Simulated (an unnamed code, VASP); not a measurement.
Cu in VASP and in the unnamed code

```xyz
2
Lattice="2.8772 0.0000 0.0000 0.0000 2.8772 0.0000 0.0000 0.0000 2.8929" Properties=species:S:1:pos:R:3 pbc="T T T"
Cu    0.0000    1.4386    2.1690
Cu    1.4386    0.0000    0.7239
```

Alike in both runs: functional PBE; k mesh 6 × 6 × 6; occupations gaussian, width 0.1 eV; no spin polarisation.

The unnamed code relaxed the structure, and its values are those at the end. VASP's run is a single point on that final structure, the one shown.

```csv
,VASP,unnamed code
version,VASP 6.6.1,unnamed code
potentials or method,"VASP PAW PBE potentials, release 64 (Cu)","scalar-relativistic, plane waves, PAW"
plane-wave cutoff (eV),520,420
valence electrons in the cell,22,38
```

|  | VASP | unnamed code | unnamed code less VASP |
| --- | --- | --- | --- |
| gap on the k mesh at the Fermi level (eV) | none | none | - |
| pressure (GPa) | 1.4 | 0.1 | -1.31 |
| rms of the force components (eV/Å) | 0.005 | 0.005 | 0.0000 |

A gap of «none» marks a metal or a gap that the smearing closes. VASP's potentials hold 22 valence electrons a cell and the unnamed code's 38, so a difference there can come from the potentials and not from the codes.

The k mesh is coarse, so the values compare programs but aren't converged.

How long it took:

|  | VASP | unnamed code |
| --- | --- | --- |
| wall time | not given | 9.8 s |
| run on | 1 core | 1 thread |
| processor | Intel Xeon 6975P-C (Granite Rapids) | Arm Neoverse N1 |
| launch command | `mpirun -np 1 vasp_std > vasp.out` | `dft run input.yaml --threads 1 --pin off --max-ram 2560MiB --backend cpu --events-out ev --progress --plain --runs-dir out` |

Each time is that of a single run on a shared host, so it is rough. The unnamed code's time covers its whole relaxation, of 4 steps. The unnamed code was a development build.
